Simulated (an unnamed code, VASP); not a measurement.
## AgCl in VASP and in the unnamed code

File POSCAR:

```
AgCl
1.0
    0.0000000000      2.9950020000      2.9950020000
    2.9950020000      0.0000000000      2.9950020000
    2.9950020000      2.9950020000      0.0000000000
Ag Cl
1 1
Direct
    0.5000000000      0.5000000000      0.5000000000
    0.0000000000      0.0000000000      0.0000000000
```

INCAR.step1

```
ALGO = Normal
EDIFF = 1E-5
ENCUT = 550
GGA = PE
GGA_COMPAT = False
ISMEAR = 0
LASPH = True
LCHARG = False
LREAL = False
LWAVE = True
NBANDS = 16
NELM = 120
PREC = Accurate
SIGMA = 0.05
```

File INCAR.step2:

```
ALGO = Normal
EDIFF = 1E-6
ENCUT = 550
GGA_COMPAT = False
ISIF = 2
ISMEAR = 0
ISTART = 1
LASPH = True
LCHARG = False
LMIXTAU = True
LREAL = False
LWAVE = False
METAGGA = R2SCAN
NBANDS = 16
NELM = 120
PREC = Accurate
SIGMA = 0.05
```

KPOINTS

```
k-points
0
Gamma
  8 8 8
```

Input for the unnamed code:

```yaml
crystal:
  lattice:
    - [0.0, 2.995002, 2.995002]
    - [2.995002, 0.0, 2.995002]
    - [2.995002, 2.995002, 0.0]
  atoms:
    - { symbol: Ag, position: [0.5, 0.5, 0.5] }
    - { symbol: Cl, position: [0.0, 0.0, 0.0] }
basis:
  ecutwfc: 500
kpoints:
  mp_grid: { grid: [8, 8, 8] }
hamiltonian:
  xc: r2scan
scf:
  occupations: { method: gaussian, width: 0.05 }
output:
  forces: true
  stress: true
  eigenvalues: true
```

Change from the starting cell: strain +0.080 along x and y, +0.080 along z, atoms carried along.

Alike in both runs: task single point; functional r2SCAN; k mesh 8 × 8 × 8; occupations gaussian, width 0.05 eV; no spin polarisation.

|  | VASP | unnamed code |
| --- | --- | --- |
| version | VASP 6.6.1 | unnamed code |
| potentials or method | VASP PAW PBE potentials, release 64 (Ag, Cl) | scalar-relativistic, plane waves, PAW |
| plane-wave cutoff (eV) | 550 | 500 |
| valence electrons in the cell | 18 | 26 |

```tsv
	VASP	unnamed code	unnamed code less VASP
gap on the k mesh at the Fermi level (eV)	1.53	1.58	+0.049
least direct gap on the mesh (eV)	3.05	3.07	+0.015
pressure (GPa)	-6.5	-6.4	+0.08
```

VASP's potentials were made for PBE, not for r2SCAN. VASP's potentials hold 18 valence electrons a cell and the unnamed code's 26, so a difference there can come from the potentials and not from the codes.

Time and hardware:

- unnamed code: 5 s of wall time on 1 thread of an Arm Neoverse V1, started by `dft run input.yaml --threads 1 --pin off --max-ram 2560MiB --backend cpu --events-out ev --progress --plain --runs-dir out`.

Each run was timed once on a host shared with other jobs, which can slow it. A run may also have computed things that aren't shown. The unnamed code was a development build.
